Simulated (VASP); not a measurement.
Crystal: SnBrCl3.

```
CELL_PARAMETERS angstrom
4.87582 0.00000 0.00000
0.00000 4.87582 0.00000
0.00000 0.00000 8.07146
ATOMIC_POSITIONS crystal
Sn 0.50000 0.50000 0.43804
Br 0.00000 0.00000 0.92899
Cl 0.50000 0.00000 0.29104
Cl 0.00000 0.50000 0.29104
Cl 0.00000 0.00000 0.65909
```

Base run:

| Item | Value |
| --- | --- |
| Program | VASP 6.6.1 |
| Functional | r2SCAN |
| Potentials or basis | VASP PAW PBE potentials, release 64 (Sn_d, Br, Cl) |
| Cutoff | 520 eV |
| k mesh | 6 × 6 × 4 |
| Occupations | gaussian, width 0.02 eV |
| Spin | no spin polarisation |

Its results: band gap on the k mesh 1.89 eV (least direct gap 2.10 eV); pressure -1.0 GPa; largest force 0.288 eV/Å.

**Question.** The run is repeated on the same cell with these changes: functional from r2SCAN to PBE. What comes out?

**Answer.** Band gap on the k mesh 1.65 eV (least direct gap 1.79 eV); pressure -0.1 GPa; largest force 0.050 eV/Å.

Caveats: spin-orbit coupling is left out, which moves the levels of the heavy elements; the PAW data sets were made with another functional, which shifts forces and pressure a little (at least some runs); this functional lacks dispersion, which binds layers or chains, so the pressure and a relaxed spacing across them are unreliable (at least some runs).

A k mesh can miss the band edges.

Wall time of the runs with 5 atoms in the input: PBE single point, 1.8 min; r2SCAN single point, 5.2 min. They ran on one MPI rank of Intel Xeon Platinum 8488C (Sapphire Rapids). Launch command: `mpirun -np 1 vasp_std > vasp.out`. This isn't a like-for-like benchmark. The hosts were shared, so the times are rough.
